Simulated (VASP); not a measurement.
Crystal: Si2W.

```
CELL_PARAMETERS angstrom
-1.61450 1.61450 3.85475
1.61450 -1.61450 3.85475
1.61450 1.61450 -3.85475
ATOMIC_POSITIONS crystal
Si 0.33457 0.33457 0.00000
Si 0.66543 0.66543 0.00000
W 0.00000 0.00000 0.00000
```

Base run:

* Program: VASP 6.6.1
* Functional: revPBE
* Potentials or basis: VASP PAW PBE potentials, release 64 (Si, W_sv)
* Cutoff: 520 eV
* k mesh: 20 × 20 × 20
* Occupations: gaussian, width 0.15 eV
* Spin: no spin polarisation

Its results: band gap on the k mesh zero (bands 11 and 12 overlap by 1.16 eV); pressure 7.1 GPa; largest force 0.080 eV/Å.

**Question.** The run is repeated on the same cell with these changes: functional from revPBE to PBE; further incar settings from ALGO = Normal; EDIFF = 1e-06; NBANDS = 18 to ALGO = Normal; EDIFF = 1e-07; NBANDS = 18. What comes out?

**Answer.** Band gap on the k mesh zero (bands 11 and 12 overlap by 1.16 eV); pressure 5.4 GPa; largest force 0.054 eV/Å.

Caveats: spin-orbit coupling is left out, which moves the levels of the heavy elements; the stress differs along the axes, from 4 to 14 GPa (at least some runs); the PAW data sets were made with another functional, which shifts forces and pressure a little (at least some runs); the stress differs along the axes, from 2 to 12 GPa (at least some runs).

Wall times with 3 atoms in the input: revPBE single point, 15 min; PBE single point, 18 min. They ran on one MPI rank of Intel Xeon 8259CL. Launch command: `mpirun -np 1 vasp_std > vasp.out`. Each time covers all that its run computed. The hosts were shared with other jobs.
